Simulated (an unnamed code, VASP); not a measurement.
## Two plane-wave programs on Si2B3

```
Si B
1.0
     1.49102    0.86084    5.93771
    -1.49102    0.86084    5.93771
     0.00000   -1.72168    5.93771
Si B
2 3
Direct
  0.40107 0.40107 0.40107
  0.59893 0.59893 0.59893
  0.00000 0.00000 0.00000
  0.17481 0.17481 0.17481
  0.82519 0.82519 0.82519
```

Alike in both runs: functional PBE; k mesh 12 × 12 × 12; occupations gaussian, width 0.1 eV; no spin polarisation.

The unnamed code relaxed the structure, and its values are those at the end. VASP's run is a single point on that final structure, the one shown.

|  | VASP | unnamed code |
| --- | --- | --- |
| version | VASP 6.6.1 | unnamed code |
| potentials or method | VASP PAW PBE potentials, release 64 (Si, B) | scalar-relativistic, plane waves, PAW |
| plane-wave cutoff (eV) | 520 | 420 |
| valence electrons in the cell | 17 | 17 |

|  | VASP | unnamed code | unnamed code less VASP |
| --- | --- | --- | --- |
| gap on the k mesh at the Fermi level (eV) | none | none | - |
| pressure (GPa) | 0.0 | 0.0 | -0.01 |

A gap of «none» marks a metal or a gap that the smearing closes.

Time and hardware:

- unnamed code: 45 s of wall time on 1 thread of an Arm Neoverse V2, started by `dft run input.yaml --threads 1 --pin off --max-ram 2560MiB --backend cpu --events-out ev --progress --plain --runs-dir out`.

Each run was timed once on a shared host, so it is rough. The unnamed code's time covers its whole relaxation, of 7 steps. The unnamed code was a development build.
